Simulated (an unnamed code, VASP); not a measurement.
## Ba2Hf2O: VASP beside the unnamed code

```
Ba Hf O
1.0
     4.33272    0.00000    0.00000
    -2.16636    3.75224    0.00000
     0.00000    0.00000    8.38657
Ba Hf O
2 2 1
Direct
  0.00000 0.00000 0.19511
  0.00000 0.00000 0.80489
  0.33333 0.66667 0.55091
  0.66667 0.33333 0.44909
  0.00000 0.00000 0.50000
```

Alike in both runs: task single point; functional PBE; k mesh 6 × 6 × 2; occupations gaussian, width 0.1 eV; no spin polarisation.

```csv
,VASP,unnamed code
version,VASP 6.6.1,unnamed code
potentials or method,"VASP PAW PBE potentials, release 64 (Ba_sv, Hf_pv, O)","scalar-relativistic, plane waves, PAW"
plane-wave cutoff (eV),520,420
valence electrons in the cell,46,78
```

VASP gave:

```
gap on the k mesh at the Fermi level (eV)                     : none
pressure (GPa)                                                : 10.1
traceless stress, the component that is largest in VASP (GPa) : 3.01
rms of the force components (eV/Å)                            : 0.432
```

Which values does the unnamed code return?

gap on the k mesh at the Fermi level (eV): none; pressure (GPa): 9.6; traceless stress, the component that is largest in VASP (GPa): 1.77; rms of the force components (eV/Å): 0.434.

Atom by atom the forces differ by 0.075 eV/Å (rms over components). A gap of «none» marks a metal or a gap that the smearing closes. The functional is the same, so the differences come from potentials, cutoffs and numerics. VASP's potentials hold 46 valence electrons a cell and the unnamed code's 78, so a difference there can come from the potentials and not from the codes.

The k mesh is coarse, so the values compare programs but aren't converged. Neither program's run includes spin-orbit coupling.

Run times:

- unnamed code: 11 s of wall time on 1 thread of an AMD EPYC (Zen 3), started by `dft run input.yaml --threads 1 --pin off --max-ram 2560MiB --backend cpu --events-out ev --progress --plain --runs-dir out`.

Each run was timed once on a host shared with other jobs, which can slow it. A time includes anything else that the run computed. The unnamed code was a development build.
